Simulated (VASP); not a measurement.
# NaI (Fm-3m) in VASP: notebook

The runs below take NaI through single point, with PBE.

Program: VASP 6.6.1. These are calculated values, not measurements. Logs are shortened: lines on timing, memory, paths and dates and some standing lists are left out, and cuts for length are marked.

## Step 1: The cell of the first run

It takes space group Fm-3m (No. 225, cubic). Conventional cell: a = 6.527 Å, b = 6.527 Å, c = 6.527 Å, α = 90.00°, β = 90.00°, γ = 90.00°. Na (site symmetry m-3m) has 6 I at 3.26 Å within 4.3 Å. I (site symmetry m-3m) has 6 Na at 3.26 Å within 4.3 Å.

## Step 2: Single point, PBE

INCAR reads:

```
ALGO     = Normal         # electronic algorithm
EDIFF    = 1E-6           # SCF threshold, eV
ENCUT    = 500            # plane-wave cutoff, eV
GGA      = PE             # functional
GGA_COMPAT= F            
ISIF     = 2              # what is computed and relaxed
ISMEAR   = 0              # smearing method
LASPH    = T              # aspherical terms in the spheres
LCHARG   = F              # write CHGCAR
LREAL    = F              # projectors in reciprocal space
LWAVE    = F              # write WAVECAR
NBANDS   = 14             # bands
NELM     = 120            # most SCF steps
PREC     = Accurate       # precision mode
SIGMA    = 0.02           # smearing width, eV
```

KPOINTS reads:

```
k-points
0
Gamma
  6 6 6
```

POSCAR reads:

```
NaI
1.0
    0.0000000000      3.2636089328      3.2636089328
    3.2636089328      0.0000000000      3.2636089328
    3.2636089328      3.2636089328      0.0000000000
Na I
1 1
Direct
    0.0000000000      0.0000000000      0.0000000000
    0.5000000000      0.5000000000      0.5000000000
```

Potentials or basis: VASP PAW PBE potentials, release 64 (Na_pv, I).

On the command line:

```
$ cat potpaw_PBE.64/Na_pv/POTCAR potpaw_PBE.64/I/POTCAR > POTCAR
$ mpirun -np 1 vasp_std > vasp.out
```

OUTCAR:

```text
EDIFF = 1E-6
   ENCUT = 500
   GGA = PE
   ISIF = 2
   ISMEAR = 0
   LASPH = T
   LREAL = F
   NELM = 120
   PREC = Accurate

 ion  position               nearest neighbor table
   1  0.000  0.000  0.000-
   2  0.500  0.500  0.500-

  LATTYP: Found a face centered cubic cell.
 ALAT       =     6.5272178656

  Lattice vectors:

 A1 = (   0.0000000000,   3.2636089328,   3.2636089328)
 A2 = (   3.2636089328,   0.0000000000,   3.2636089328)
 A3 = (   3.2636089328,   3.2636089328,   0.0000000000)

Analysis of symmetry for initial positions (statically):
=====================================================================
 Subroutine PRICEL returns:
 Original cell was already a primitive cell.

 Routine SETGRP: Setting up the symmetry group for a
 face centered cubic supercell.

 Subroutine GETGRP returns: Found 48 space group operations
 (whereof 48 operations were pure point group operations)
 out of a pool of 48 trial point group operations.

The static configuration has the point symmetry O_h .

Analysis of symmetry for dynamics (positions and initial velocities):
=====================================================================
 Subroutine PRICEL returns:
 Original cell was already a primitive cell.

 Routine SETGRP: Setting up the symmetry group for a
 face centered cubic supercell.

 Subroutine GETGRP returns: Found 48 space group operations
 (whereof 48 operations were pure point group operations)
 out of a pool of 48 trial point group operations.

The dynamic configuration has the point symmetry O_h .

 Subroutine INISYM returns: Found 48 space group operations
 (whereof 48 operations are pure point group operations),
 and found     1 'primitive' translations

----------------------------------------------------------------------------------------

                                     Primitive cell

  volume of cell :      69.5223

  direct lattice vectors                    reciprocal lattice vectors
     0.000000000  3.263608933  3.263608933    -0.153204630  0.153204630  0.153204630
     3.263608933  0.000000000  3.263608933     0.153204630 -0.153204630  0.153204630
     3.263608933  3.263608933  0.000000000     0.153204630  0.153204630 -0.153204630

  length of vectors
     4.615440015  4.615440015  4.615440015     0.265358204  0.265358204  0.265358204

  position of ions in fractional coordinates (direct lattice)
     0.000000000  0.000000000  0.000000000
     0.500000000  0.500000000  0.500000000

  ion indices of the primitive-cell ions
   primitive index   ion index
                 1           1
                 2           2

----------------------------------------------------------------------------------------

 KPOINTS: k-points

Automatic generation of k-mesh.
 Grid dimensions read from file:
 generate k-points for:    6    6    6

 Generating k-lattice:

  Cartesian coordinates                     Fractional coordinates (reciprocal lattice)
    -0.025534105  0.025534105  0.025534105     0.166666667  0.000000000  0.000000000
     0.025534105 -0.025534105  0.025534105     0.000000000  0.166666667  0.000000000
     0.025534105  0.025534105 -0.025534105     0.000000000  0.000000000  0.166666667

  Length of vectors
     0.044226367  0.044226367  0.044226367

  Shift w.r.t. Gamma in fractional coordinates (k-lattice)
     0.000000000  0.000000000  0.000000000

 Subroutine IBZKPT returns following result:
 ===========================================

 Found     16 irreducible k-points:

 Following reciprocal coordinates:
            Coordinates               Weight
  0.000000  0.000000  0.000000      1.000000
  0.166667  0.000000  0.000000      8.000000
  0.333333  0.000000  0.000000      8.000000
  0.500000  0.000000  0.000000      4.000000
  0.166667  0.166667  0.000000      6.000000
  0.333333  0.166667  0.000000     24.000000
[... 8 lines left out ...]
 -0.333333  0.333333  0.166667     24.000000
 -0.333333  0.500000  0.166667     12.000000
   k-points           NKPTS =     16   k-points in BZ     NKDIM =     16   number of bands    NBANDS=     14
   number of dos      NEDOS =    301   number of ions     NIONS =      2
   total plane-waves  NPLWV =  46656
   dimension x,y,z NGX =    36 NGY =   36 NGZ =   36
   dimension x,y,z NGXF=    72 NGYF=   72 NGZF=   72
   ions per type =               1   1
   NGX,Y,Z   is equivalent  to a cutoff of  12.97, 12.97, 12.97 a.u.
   NGXF,Y,Z  is equivalent  to a cutoff of  25.93, 25.93, 25.93 a.u.
 SYSTEM =  unknown system
   PREC   = accura    normal or accurate (medium, high low for compatibility)
   ISTART =      0    job   : 0-new  1-cont  2-samecut
   ICHARG =      2    charge: 1-file 2-atom 10-const
   ISPIN  =      1    spin polarized calculation?
   LNONCOLLINEAR =      F non collinear calculations
   LSORBIT =      F    spin-orbit coupling
   LASPH  =      T    aspherical Exc in radial PAW
   ENCUT  =  500.0 eV  36.75 Ry    6.06 a.u.   8.42  8.42  8.42*2*pi/ulx,y,z
   NELM   =    120;   NELMIN=  2; NELMDL= -5     # of ELM steps
   EDIFF  = 0.1E-05   stopping-criterion for ELM
   LREAL  =      F    real-space projection
   EDIFFG = 0.1E-04   stopping-criterion for IOM
   NSW    =      0    number of steps for IOM
   IBRION =     -1    ionic relax: 0-MD 1-quasi-New 2-CG
   NFREE  =      0    steps in history (QN), initial steepest desc. (CG)
   ISIF   =      2    stress and relaxation
   ISYM   =      2    0-nonsym 1-usesym 2-fastsym
   POTIM  = 0.5000    time-step for ionic-motion
   TEBEG  =    0.0;   TEEND  =   0.0 temperature during run
   PSTRESS=    0.0 pullay stress
   NELECT =      14.0000    total number of electrons
   NUPDOWN=      -1.0000    fix difference up-down
   EMIN   =  10.00;   EMAX   =-10.00  energy-range for DOS
   EFERMI =   0.00;   METHOD = LEGACY
   ISMEAR =     0;   SIGMA  =   0.02  broadening in eV -4-tet -1-fermi 0-gaus
   EFERMI_NEDOS =   21; number of points for ismear=-14 and -15
   IALGO  =     38    algorithm
   IMIX   =      4    mixing-type and parameters
     AMIX     =   0.40;   BMIX     =  1.00
     AMIX_MAG =   1.60;   BMIX_MAG =  1.00
  volume/ion in A,a.u.               =      34.76       234.58
  Fermi-wavevector in a.u.,A,eV,Ry     =   0.959569  1.813322 12.527864  0.920772
  Thomas-Fermi vector in A             =   2.088776
   LORBIT       =      0    0 simple, 1 ext, 2 COOP (PROOUT), +10 PAW based schemes
   GGA     = PE    functional components
   LHFCALC =     F    Hartree Fock is set to
   AEXX    =    0.0000 exact exchange contribution
   IVDW    =     0    specifies the selected vdW correction
   LEPSILON=     F    determine dielectric tensor
   LRPA    =     F    only Hartree local field effects (RPA)
 non-spin polarized calculation
 Gauss-broadening in eV      SIGMA  =   0.02
  energy-cutoff  :      500.00
  volume of cell :       69.52
 maximum number of plane-waves:      1807
 NGX is ok and might be reduce to    36
   NGX = 17   NGY = 17   NGZ = 17

 number of electron      13.9999993 magnetization

 Free energy of the ion-electron system (eV)
  ---------------------------------------------------
  ext. energy  EPLUGINS =         0.00000000
  ---------------------------------------------------
  free energy    TOTEN  =        -5.38736629 eV

  energy without entropy =       -5.38736629  energy(sigma->0) =       -5.38736629

 E-fermi :   0.7507     XC(G=0):  -7.6039

 val. band max:        0.6352203743   @ k =   0.0000   0.0000   0.0000
 cond. band min:       4.2103479865   @ k =   0.0000   0.0000   0.0000
 fundamental gap:      3.5751276123
 Fermi energy:         0.7506696387

 k-point     1 :       0.0000    0.0000    0.0000
  band No.  band energies     occupation
      1     -21.8354      2.00000
      2     -21.8354      2.00000
      3     -21.8354      2.00000
      4     -10.3195      2.00000
      5       0.6352      2.00000
      6       0.6352      2.00000
      7       0.6352      2.00000
      8       4.2103      0.00000
      9       8.5633      0.00000
     10       8.5633      0.00000
     11       8.5633      0.00000
     12      10.3407      0.00000
     13      10.3407      0.00000
     14      11.0515      0.00000

 k-point     2 :       0.1667    0.0000    0.0000
  band No.  band energies     occupation
      1     -21.8365      2.00000
      2     -21.8355      2.00000
      3     -21.8354      2.00000
      4     -10.2508      2.00000
      5      -0.0680      2.00000
      6       0.5643      2.00000
      7       0.5643      2.00000
      8       5.0074      0.00000
      9       8.0715      0.00000
     10       8.7407      0.00000
     11       8.7407      0.00000
     12       9.8324      0.00000
     13       9.8324      0.00000
     14      11.3536      0.00000

 k-point     3 :       0.3333    0.0000    0.0000
  band No.  band energies     occupation
      1     -21.8388      2.00000
      2     -21.8356      2.00000
      3     -21.8356      2.00000
      4     -10.1058      2.00000
      5      -1.0560      2.00000
      6       0.4314      2.00000
      7       0.4314      2.00000
      8       5.7052      0.00000
      9       8.3116      0.00000
     10       8.3116      0.00000
     11       8.5091      0.00000
     12      10.7063      0.00000
     13      10.8611      0.00000
     14      10.8611      0.00000
[... 188 lines left out ...]
 k-point    15 :      -0.3333    0.3333    0.1667
  band No.  band energies     occupation
      1     -21.8386      2.00000
      2     -21.8373      2.00000
      3     -21.8364      2.00000
      4      -9.9698      2.00000
      5      -1.0087      2.00000
      6      -0.4815      2.00000
      7       0.0207      2.00000
      8       6.6031      0.00000
      9       7.2452      0.00000
     10       8.4482      0.00000
     11       9.0742      0.00000
     12      10.9871      0.00000
     13      12.2573      0.00000
     14      13.4369      0.00000

 k-point    16 :      -0.3333    0.5000    0.1667
  band No.  band energies     occupation
      1     -21.8384      2.00000
      2     -21.8373      2.00000
      3     -21.8369      2.00000
      4      -9.9514      2.00000
      5      -0.9604      2.00000
      6      -0.4182      2.00000
      7      -0.2117      2.00000
      8       5.9458      0.00000
      9       7.1416      0.00000
     10       9.1187      0.00000
     11       9.1782      0.00000
     12      12.0965      0.00000
     13      12.9605      0.00000
     14      13.1182      0.00000

------------------------ aborting loop because EDIFF is reached ----------------------------------------

  FORCE on cell =-STRESS in cart. coord.  units (eV):
  Direction    XX          YY          ZZ          XY          YZ          ZX
  --------------------------------------------------------------------------------------
  -------------------------------------------------------------------------------------
  Total        0.0068161      0.0068161      0.0068161      0.0000000      0.0000000     -0.0000000
  in kB        0.1570793      0.1570793      0.1570793      0.0000000      0.0000000     -0.0000000
  external PRESSURE =       0.1570793 kB  Pullay stress =       0.0000000 kB

 VOLUME and BASIS-vectors are now :
 -----------------------------------------------------------------------------
  energy-cutoff  :      500.00
  volume of cell :       69.52
      direct lattice vectors                 reciprocal lattice vectors
     0.000000000  3.263608933  3.263608933    -0.153204630  0.153204630  0.153204630
     3.263608933  0.000000000  3.263608933     0.153204630 -0.153204630  0.153204630
     3.263608933  3.263608933  0.000000000     0.153204630  0.153204630 -0.153204630

 POSITION                                       TOTAL-FORCE (eV/Angst)
 -----------------------------------------------------------------------------------
      0.00000      0.00000      0.00000         0.000000      0.000000     -0.000000
      3.26361      3.26361      3.26361        -0.000000     -0.000000      0.000000
 -----------------------------------------------------------------------------------
    total drift:                                0.000000      0.000000      0.000000

  FREE ENERGIE OF THE ION-ELECTRON SYSTEM (eV)
  ---------------------------------------------------
  free  energy   TOTEN  =        -5.3873662920 eV

  energy  without entropy=       -5.3873662920  energy(sigma->0) =       -5.38736629
```

Wall time 20 s (1 thread of Intel Xeon Platinum 8375C at 2.90GHz (Ice Lake), shared host); peak memory 0.2 GiB.

Results:

```yaml
Free_energy: -5.3874 eV
Pressure: 0.0 GPa
Band_gap_on_the_k_mesh: 3.58 eV
```

Caveat: spin-orbit coupling is left out, which moves the levels of the heavy elements.

## Step 3: Single point, PBE

INCAR reads:

```
SYSTEM = NaI
PREC = Accurate ; ENCUT = 500
EDIFF = 1E-6 ; ISMEAR = 0
SIGMA = 0.02 ; LREAL = .False.
LASPH = .True. ; NELM = 120
ALGO = Normal ; ISIF = 2
LWAVE = .False. ; LCHARG = .True.
GGA = PE ; LELF = .True.
LVHAR = .True. ; NBANDS = 14
GGA_COMPAT = .False.
```

KPOINTS reads:

```
regular mesh
0
Gamma
  6 6 6
  0 0 0
```

POSCAR is that of step 2.

Potentials or basis: VASP PAW PBE potentials, release 64 (Na_pv, I).

On the command line:

```
$ cat potpaw_PBE.64/Na_pv/POTCAR potpaw_PBE.64/I/POTCAR > POTCAR
$ mpirun -np 1 vasp_std > vasp.out
```

It took 22 s on 1 thread of Intel Xeon Platinum 8375C at 2.90GHz (Ice Lake), shared host; peak memory 0.19 GiB.

The run converged. Its results:

- Free energy: -5.3874 eV
- Pressure: 0.0 GPa
- Band gap on the k mesh: 3.58 eV

Levels at points of the mesh, in eV from the valence-band top:
```
           k point  band 5  band 6  band 7  band 8  band 9  band 10
(0.00, 0.00, 0.00)    0.00    0.00    0.00    3.58    7.93     7.93
(0.50, 0.00, 0.00)   -2.09   -0.27   -0.27    5.09    7.42     7.42
(0.50, 0.50, 0.00)   -1.82   -0.71   -0.71    4.47    5.60     9.71
```

Caveat: spin-orbit coupling is left out, which moves the levels of the heavy elements.

(Continued in part 2 of 2.)
